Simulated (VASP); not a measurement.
A run of VASP 6.6.1 is set up as follows.

File POSCAR:

```
Co
1.0
    2.4316892986      0.0000000000      0.0000000000
   -1.2158446493      2.1059047067      0.0000000000
    0.0000000000      0.0000000000      2.3133966137
Co
1
Direct
    0.0000000000      0.0000000000      0.0000000000
```

File INCAR.step1:

```
SYSTEM = Co
  ALGO = Normal
  EDIFF = 1E-5
  ENCUT = 760
  GGA = PE
  GGA_COMPAT = .False.
  ISMEAR = 0
  ISPIN = 2
  LASPH = .True.
  LCHARG = .False.
  LMAXMIX = 4
  LREAL = .False.
  LWAVE = .True.
  MAGMOM = 2.18
  NBANDS = 18
  NELM = 200
  PREC = Accurate
  SIGMA = 0.1
```

File INCAR.step2:

```
SYSTEM = Co
  ALGO = Normal
  EDIFF = 1E-6
  ENCUT = 760
  GGA_COMPAT = .False.
  ISIF = 2
  ISMEAR = 0
  ISPIN = 2
  ISTART = 1
  LASPH = .True.
  LCHARG = .False.
  LMAXMIX = 4
  LMIXTAU = .True.
  LORBIT = 11
  LREAL = .False.
  LWAVE = .False.
  MAGMOM = 2.18
  METAGGA = R2SCAN
  NBANDS = 18
  NELM = 200
  PREC = Accurate
  SIGMA = 0.1
```

Contents of KPOINTS:

```
k-points
0
Gamma
  9 9 8
  0 0 0
```

Potentials or basis: VASP PAW PBE potentials, release 64 (Co_sv).

Launch:

```console
$ cat potpaw_PBE.64/Co_sv/POTCAR > POTCAR
$ cp INCAR.step1 INCAR
$ mpirun -np 1 vasp_std > vasp.out
$ cp INCAR.step2 INCAR
$ mpirun -np 1 vasp_std > vasp.out
```

(1) Predict the net moment.

(2) Estimate the pressure.

(3) Predict the site moments.

Answers

(1) 1.95 μB per cell.

(2) -0.3 GPa.

(3) Co +2.01 μB.

Caveat: the PAW data sets were made with another functional, which shifts forces and pressure a little.

Cost: the r2SCAN single point behind this took 2.9 min of wall time on one MPI rank of Intel Xeon Platinum 8375C (Ice Lake). The host was shared with other jobs.
